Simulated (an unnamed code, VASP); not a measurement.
**InSb in VASP and in the unnamed code**

File INCAR:

```
SYSTEM = InSb
PREC = Accurate
ENCUT = 520
EDIFF = 1E-6
ISMEAR = 0
SIGMA = 0.15
LREAL = .FALSE.
LASPH = .TRUE.
NELM = 100
ALGO = Normal
ISIF = 2
LWAVE = .FALSE.
LCHARG = .FALSE.
GGA = PE
NBANDS = 16
```

File KPOINTS:

```
Automatic mesh
0
G
  20 10 20
  0 0 0
```

POSCAR

```
InSb
1.0
    2.9364731795      0.0000000000      0.0000000000
    0.0000000000      5.9221348778      0.0000000000
    0.0000000000      0.0000000000      3.1680175856
In Sb
1 1
Direct
    0.0000000000      0.0000000000      0.1245711321
    0.0000000000      0.5000000000      0.1254288679
```

Input for the unnamed code:

```yaml
crystal:
  lattice:
    - [2.9364731795, 0.0, 0.0]
    - [0.0, 5.9221348778, 0.0]
    - [0.0, 0.0, 3.1680175856]
  atoms:
    - { symbol: In, position: [0.0, 0.0, 0.1245711321] }
    - { symbol: Sb, position: [0.0, 0.5, 0.1254288679] }
basis:
  ecutwfc: 420
kpoints:
  mp_grid: { grid: [20, 10, 20] }
hamiltonian:
  xc: pbe
scf:
  occupations: { method: gaussian, width: 0.15 }
output:
  forces: true
  stress: true
  eigenvalues: true
```

Change from the starting cell: strain -0.050 along x and y, +0.025 along z, atoms carried along.

Alike in both runs: task single point; functional PBE; k mesh 20 × 10 × 20; occupations gaussian, width 0.15 eV; no spin polarisation.

|  | VASP | unnamed code |
| --- | --- | --- |
| version | VASP 6.6.1 | unnamed code |
| potentials or method | VASP PAW PBE potentials, release 64 (In_d, Sb), cutoff 520 eV | scalar-relativistic, plane waves, PAW |
| valence electrons in the cell | 18 | 28 |

```csv
,VASP,unnamed code,unnamed code less VASP
gap on the k mesh at the Fermi level (eV),none,none,-
pressure (GPa),4.5,4.5,+0.01
"traceless stress, the component that is largest in VASP (GPa)",-5.11,-5.10,+0.009
```

A gap of «none» marks a metal or a gap that the smearing closes. The functional is the same, so the differences come from potentials, cutoffs and numerics. VASP's potentials hold 18 valence electrons a cell and the unnamed code's 28, so a difference there can come from the potentials and not from the codes.

Neither program's run includes spin-orbit coupling.

Run times:

|  | VASP | unnamed code |
| --- | --- | --- |
| wall time | not given | 49 s |
| run on | 1 core | 2 threads |
| processor | Intel Xeon 6975P-C (Granite Rapids) | Intel Xeon at 2.7 GHz |
| launch command | `mpirun -np 1 vasp_std > vasp.out` | `dft run input.yaml --threads 2 --pin off --max-ram 5120MiB --backend cpu --events-out ev --progress --plain --runs-dir out` |

Each time is that of a single run on a host shared with other jobs, which can slow it. A run may also have computed things that aren't shown. The unnamed code was a development build.
